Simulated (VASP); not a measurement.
# NiO2 (P-3m1) in VASP: single point with PBEsol

Aim: the single point of NiO2 with PBEsol.

Everything below comes from runs of VASP 6.6.1. Logs are shortened: lines on timing, memory, paths and dates and some standing lists are left out, and cuts for length are marked.

### Step 1. The cell of the first run

It takes space group P-3m1 (No. 164, trigonal). The conventional cell has a = 2.799 Å, b = 2.799 Å, c = 4.618 Å, α = 90.00°, β = 90.00°, γ = 120.00°. Ni (site symmetry -3m) has 6 O at 1.88 Å within 2.5 Å. Within 2.5 Å of O (site symmetry 3m) lie 3 Ni at 1.88 Å and 3 O at 2.50 Å.

### Step 2. Single point, PBEsol, collinear spin, ferromagnetic start

The input, INCAR:

```
SYSTEM = NiO2
PREC     = Accurate       ! precision mode
ENCUT    = 700            ! plane-wave cutoff, eV
EDIFF    = 1E-6           ! SCF threshold, eV
ISMEAR   = 0              ! smearing method
SIGMA    = 0.1            ! smearing width, eV
LREAL    = .False.        ! projectors in reciprocal space
LASPH    = .True.         ! aspherical terms in the spheres
NELM     = 200            ! most SCF steps
ALGO     = Normal         ! electronic algorithm
ISIF     = 2              ! what is computed and relaxed
LWAVE    = .False.        ! write WAVECAR
LCHARG   = .False.        ! write CHGCAR
ISPIN    = 2              ! spin polarisation
MAGMOM   = 2 0 0          ! initial moments
LORBIT   = 11             ! projections on sites
LMAXMIX  = 4              ! l up to which the mixer works
GGA      = PS             ! functional
NBANDS   = 26             ! bands
GGA_COMPAT= .False.
```

The input, KPOINTS:

```
Automatic mesh
0
Gamma
  9 9 4
  0 0 0
```

The input, POSCAR:

```
NiO2
1.0
    2.7987818650      0.0000000000      0.0000000000
   -1.3993909325      2.4238161948      0.0000000000
    0.0000000000      0.0000000000      4.6182730000
Ni O
1 2
Direct
    0.0000000000      0.0000000000      0.5000000000
    0.6666666700      0.3333333300      0.7060390000
    0.3333333300      0.6666666700      0.2939610000
```

Potentials or basis: VASP PAW PBE potentials, release 64 (Ni_sv_GW, O).

On the command line:

```sh
$ cat potpaw_PBE.64/Ni_sv_GW/POTCAR potpaw_PBE.64/O/POTCAR > POTCAR
$ mpirun -np 1 vasp_std > vasp.out
```

OUTCAR:

```text
SYSTEM = NiO2
   PREC = Accurate
   ENCUT = 700
   EDIFF = 1E-6
   ISMEAR = 0
   LREAL = .False.
   LASPH = .True.
   NELM = 200
   ISIF = 2
   ISPIN = 2
   LORBIT = 11
   GGA = PS

 ion  position               nearest neighbor table
   1  0.000  0.000  0.500-   2 1.88   3 1.88   2 1.88   3 1.88   2 1.88   3 1.88
   2  0.667  0.333  0.706-   1 1.88   1 1.88   1 1.88
   3  0.333  0.667  0.294-   1 1.88   1 1.88   1 1.88

  LATTYP: Found a hexagonal cell.
 ALAT       =     2.7987818650
 C/A-ratio  =     1.6501010878

  Lattice vectors:

 A1 = (   2.7987818650,   0.0000000000,   0.0000000000)
 A2 = (  -1.3993909325,   2.4238161948,   0.0000000000)
 A3 = (   0.0000000000,   0.0000000000,   4.6182730000)

Analysis of symmetry for initial positions (statically):
=====================================================================
 Subroutine PRICEL returns:
 Original cell was already a primitive cell.

 Routine SETGRP: Setting up the symmetry group for a
 hexagonal supercell.

 Subroutine GETGRP returns: Found 12 space group operations
 (whereof 12 operations were pure point group operations)
 out of a pool of 24 trial point group operations.

The static configuration has the point symmetry D_3d.

Analysis of symmetry for dynamics (positions and initial velocities):
=====================================================================
 Subroutine PRICEL returns:
 Original cell was already a primitive cell.

 Routine SETGRP: Setting up the symmetry group for a
 hexagonal supercell.

 Subroutine GETGRP returns: Found 12 space group operations
 (whereof 12 operations were pure point group operations)
 out of a pool of 24 trial point group operations.

The dynamic configuration has the point symmetry D_3d.

Analysis of structural, dynamic, and magnetic symmetry:
=====================================================================
 Subroutine PRICEL returns:
 Original cell was already a primitive cell.

 Routine SETGRP: Setting up the symmetry group for a
 hexagonal supercell.

 Subroutine GETGRP returns: Found 12 space group operations
 (whereof 12 operations were pure point group operations)
 out of a pool of 24 trial point group operations.

The overall configuration has the point symmetry D_3d.

 Subroutine INISYM returns: Found 12 space group operations
 (whereof 12 operations are pure point group operations),
 and found     1 'primitive' translations

----------------------------------------------------------------------------------------

                                     Primitive cell

  volume of cell :      31.3291

  direct lattice vectors                    reciprocal lattice vectors
     2.798781865  0.000000000  0.000000000     0.357298299  0.206286269  0.000000000
    -1.399390933  2.423816195  0.000000000     0.000000000  0.412572538  0.000000000
     0.000000000  0.000000000  4.618273000     0.000000000  0.000000000  0.216531158

  length of vectors
     2.798781865  2.798781865  4.618273000     0.412572538  0.412572538  0.216531158

  position of ions in fractional coordinates (direct lattice)
     0.000000000  0.000000000  0.500000000
     0.666666670  0.333333330  0.706039000
     0.333333330  0.666666670  0.293961000

  ion indices of the primitive-cell ions
   primitive index   ion index
                 1           1
                 2           2
                 3           3

----------------------------------------------------------------------------------------

 KPOINTS: Automatic mesh

Automatic generation of k-mesh.
 Grid dimensions read from file:
 generate k-points for:    9    9    4

 Generating k-lattice:

  Cartesian coordinates                     Fractional coordinates (reciprocal lattice)
     0.039699811  0.022920697  0.000000000     0.111111111  0.000000000  0.000000000
     0.000000000  0.045841393  0.000000000     0.000000000  0.111111111  0.000000000
     0.000000000  0.000000000  0.054132789     0.000000000  0.000000000  0.250000000

  Length of vectors
     0.045841393  0.045841393  0.054132789

  Shift w.r.t. Gamma in fractional coordinates (k-lattice)
     0.000000000  0.000000000  0.000000000

 Subroutine IBZKPT returns following result:
 ===========================================

 Found     43 irreducible k-points:

 Following reciprocal coordinates:
            Coordinates               Weight
  0.000000  0.000000  0.000000      1.000000
  0.111111  0.000000  0.000000      6.000000
  0.222222  0.000000  0.000000      6.000000
  0.333333 -0.000000  0.000000      6.000000
  0.444444  0.000000  0.000000      6.000000
  0.111111  0.111111  0.000000      6.000000
[... 16 lines left out ...]
  0.222222  0.111111  0.250000     12.000000
 -0.111111  0.333333  0.250000     12.000000
 [... further k-points ...]
   k-points           NKPTS =     43   k-points in BZ     NKDIM =     43   number of bands    NBANDS=     26
   number of dos      NEDOS =    301   number of ions     NIONS =      3
   total plane-waves  NPLWV =  23040
   dimension x,y,z NGX =    24 NGY =   24 NGZ =   40
   dimension x,y,z NGXF=    48 NGYF=   48 NGZF=   80
   ions per type =               1   2
   NGX,Y,Z   is equivalent  to a cutoff of  14.26, 14.26, 14.40 a.u.
   NGXF,Y,Z  is equivalent  to a cutoff of  28.51, 28.51, 28.80 a.u.
 SYSTEM =  NiO2
   PREC   = accura    normal or accurate (medium, high low for compatibility)
   ISTART =      0    job   : 0-new  1-cont  2-samecut
   ICHARG =      2    charge: 1-file 2-atom 10-const
   ISPIN  =      2    spin polarized calculation?
   LNONCOLLINEAR =      F non collinear calculations
   LSORBIT =      F    spin-orbit coupling
   LASPH  =      T    aspherical Exc in radial PAW
   ENCUT  =  700.0 eV  51.45 Ry    7.17 a.u.   6.04  6.04  9.96*2*pi/ulx,y,z
   NELM   =    200;   NELMIN=  2; NELMDL= -5     # of ELM steps
   EDIFF  = 0.1E-05   stopping-criterion for ELM
   LREAL  =      F    real-space projection
   EDIFFG = 0.1E-04   stopping-criterion for IOM
   NSW    =      0    number of steps for IOM
   IBRION =     -1    ionic relax: 0-MD 1-quasi-New 2-CG
   NFREE  =      0    steps in history (QN), initial steepest desc. (CG)
   ISIF   =      2    stress and relaxation
   ISYM   =      2    0-nonsym 1-usesym 2-fastsym
   POTIM  = 0.5000    time-step for ionic-motion
   TEBEG  =    0.0;   TEEND  =   0.0 temperature during run
   PSTRESS=    0.0 pullay stress
   NELECT =      30.0000    total number of electrons
   NUPDOWN=      -1.0000    fix difference up-down
   EMIN   =  10.00;   EMAX   =-10.00  energy-range for DOS
   EFERMI =   0.00;   METHOD = LEGACY
   ISMEAR =     0;   SIGMA  =   0.10  broadening in eV -4-tet -1-fermi 0-gaus
   EFERMI_NEDOS =   21; number of points for ismear=-14 and -15
   IALGO  =     38    algorithm
   IMIX   =      4    mixing-type and parameters
     AMIX     =   0.40;   BMIX     =  1.00
     AMIX_MAG =   1.60;   BMIX_MAG =  1.00
  volume/ion in A,a.u.               =      10.44        70.47
  Fermi-wavevector in a.u.,A,eV,Ry     =   1.613612  3.049285 35.426087  2.603744
  Thomas-Fermi vector in A             =   2.708654
   LORBIT       =     11    0 simple, 1 ext, 2 COOP (PROOUT), +10 PAW based schemes
   GGA     = PS    functional components
   LHFCALC =     F    Hartree Fock is set to
   AEXX    =    0.0000 exact exchange contribution
   IVDW    =     0    specifies the selected vdW correction
   LEPSILON=     F    determine dielectric tensor
   LRPA    =     F    only Hartree local field effects (RPA)
 spin polarized calculation
 Gauss-broadening in eV      SIGMA  =   0.10
  energy-cutoff  :      700.00
  volume of cell :       31.33
 maximum number of plane-waves:      1338
   NGX = 13   NGY = 13   NGZ = 19

 number of electron      30.0000002 magnetization      -0.0003100

 number of electron      30.0000002 magnetization       0.0001391

 Free energy of the ion-electron system (eV)
  ---------------------------------------------------
  ext. energy  EPLUGINS =         0.00000000
  ---------------------------------------------------
  free energy    TOTEN  =       -19.77259072 eV

  energy without entropy =      -19.77259072  energy(sigma->0) =      -19.77259072

 E-fermi :   2.5699     XC(G=0): -11.2529

 val. band max:        2.1394187082   @ k =   0.1111   0.0000   0.5000
 cond. band min:       3.1423715713   @ k =   0.3333  -0.0000   0.2500
 fundamental gap:      1.0029528631
 Fermi energy:         2.5699183134

 spin component 1

 k-point     1 :       0.0000    0.0000    0.0000
  band No.  band energies     occupation
      1    -101.7745      1.00000
      2     -62.3436      1.00000
      3     -62.3436      1.00000
      4     -62.0912      1.00000
      5     -17.4732      1.00000
      6     -15.0014      1.00000
[... 18 lines left out ...]
     25      26.3682      0.00000
     26      26.3682      0.00000

 k-point     2 :       0.1111    0.0000    0.0000
  band No.  band energies     occupation
      1    -101.7742      1.00000
      2     -62.3498      1.00000
      3     -62.3451      1.00000
      4     -62.0903      1.00000
      5     -17.3101      1.00000
      6     -15.0118      1.00000
[... 18 lines left out ...]
     25      26.5663      0.00000
[... 608 lines left out ...]
     25      24.1281      0.00000
     26      28.0596      0.00000

 k-point    24 :      -0.1111    0.3333    0.2500
  band No.  band energies     occupation
      1    -101.7717      1.00000
      2     -62.3749      1.00000
      3     -62.3535      1.00000
      4     -62.0864      1.00000
      5     -16.4373      1.00000
      6     -15.1507      1.00000
[... 18 lines left out ...]
     25      25.3882      0.00000
     26      27.2258      0.00000

 [... further k-points ...]

 spin component 2

 k-point     1 :       0.0000    0.0000    0.0000
  band No.  band energies     occupation
      1    -101.7744      1.00000
      2     -62.3435      1.00000
      3     -62.3435      1.00000
      4     -62.0911      1.00000
      5     -17.4732      1.00000
      6     -15.0014      1.00000
[... 18 lines left out ...]
     25      26.3682      0.00000
     26      26.3684      0.00000

 k-point     2 :       0.1111    0.0000    0.0000
  band No.  band energies     occupation
      1    -101.7741      1.00000
      2     -62.3497      1.00000
      3     -62.3451      1.00000
      4     -62.0902      1.00000
      5     -17.3101      1.00000
      6     -15.0118      1.00000
[... 18 lines left out ...]
     25      26.5657      0.00000
[... 608 lines left out ...]
     25      24.1281      0.00000
     26      28.0462      0.00000

 k-point    24 :      -0.1111    0.3333    0.2500
  band No.  band energies     occupation
      1    -101.7716      1.00000
      2     -62.3748      1.00000
      3     -62.3534      1.00000
      4     -62.0863      1.00000
      5     -16.4372      1.00000
      6     -15.1506      1.00000
[... 18 lines left out ...]
     25      25.3882      0.00000
     26      27.2165      0.00000

 [... further k-points ...]

------------------------ aborting loop because EDIFF is reached ----------------------------------------

  FORCE on cell =-STRESS in cart. coord.  units (eV):
  Direction    XX          YY          ZZ          XY          YZ          ZX
  --------------------------------------------------------------------------------------
  -------------------------------------------------------------------------------------
  Total       -0.9301215     -0.9301215     -0.9232469      0.0000000      0.0000000      0.0000000
  in kB      -47.5665780    -47.5665780    -47.2150100      0.0000000      0.0000000      0.0000000
  external PRESSURE =     -47.4493886 kB  Pullay stress =       0.0000000 kB

 VOLUME and BASIS-vectors are now :
 -----------------------------------------------------------------------------
  energy-cutoff  :      700.00
  volume of cell :       31.33
      direct lattice vectors                 reciprocal lattice vectors
     2.798781865  0.000000000  0.000000000     0.357298299  0.206286269  0.000000000
    -1.399390933  2.423816195  0.000000000     0.000000000  0.412572538  0.000000000
     0.000000000  0.000000000  4.618273000     0.000000000  0.000000000  0.216531158

 POSITION                                       TOTAL-FORCE (eV/Angst)
 -----------------------------------------------------------------------------------
      0.00000      0.00000      2.30914         0.000000      0.000000      0.000000
      1.39939      0.80794      3.26068        -0.000000      0.000000     -0.436716
     -0.00000      1.61588      1.35759        -0.000000      0.000000      0.436716
 -----------------------------------------------------------------------------------
    total drift:                               -0.000000     -0.000000     -0.000000

  FREE ENERGIE OF THE ION-ELECTRON SYSTEM (eV)
  ---------------------------------------------------
  free  energy   TOTEN  =       -19.7725907191 eV

  energy  without entropy=      -19.7725907191  energy(sigma->0) =      -19.77259072

 total charge

# of ion       s       p       d       f       tot
--------------------------------------------------
    1        2.237   6.463   7.634   0.028  16.361
    2        1.584   3.313   0.000   0.000   4.897
    3        1.584   3.313   0.000   0.000   4.897
--------------------------------------------------
tot          5.404  13.089   7.634   0.028  26.155

 magnetization (x)

# of ion       s       p       d       f       tot
--------------------------------------------------
    1       -0.000   0.000   0.000   0.000   0.000
    2        0.000  -0.000   0.000   0.000  -0.000
    3        0.000  -0.000   0.000   0.000  -0.000
--------------------------------------------------
tot          0.000  -0.000   0.000   0.000   0.000
```

Wall time 2.1 min (1 thread of Intel Xeon Platinum 8259CL at 2.50GHz (Skylake/Cascade Lake), shared host); peak memory 0.24 GiB.

What came out:

| Property | Result |
| --- | --- |
| Free energy | -19.7726 eV |
| Pressure | -4.7 GPa |
| Largest force | 0.437 eV/Å |
| Band gap on the k mesh | 1.00 eV (least direct gap 1.17 eV) |
| Net moment | 0.00 μB per cell |
| Valence electrons inside the program's atomic spheres | Ni 16.36; O 4.90 |

Forces on the atoms (eV/Å):
```
Ni   0.000  0.000  0.000
O    0.000  0.000 -0.437
O    0.000  0.000  0.437
```

Caveat: the cell stands under tension; the moments typed at the start vanished in this run; the PAW data sets were made with another functional, which shifts forces and pressure a little. A k mesh can miss the band edges.
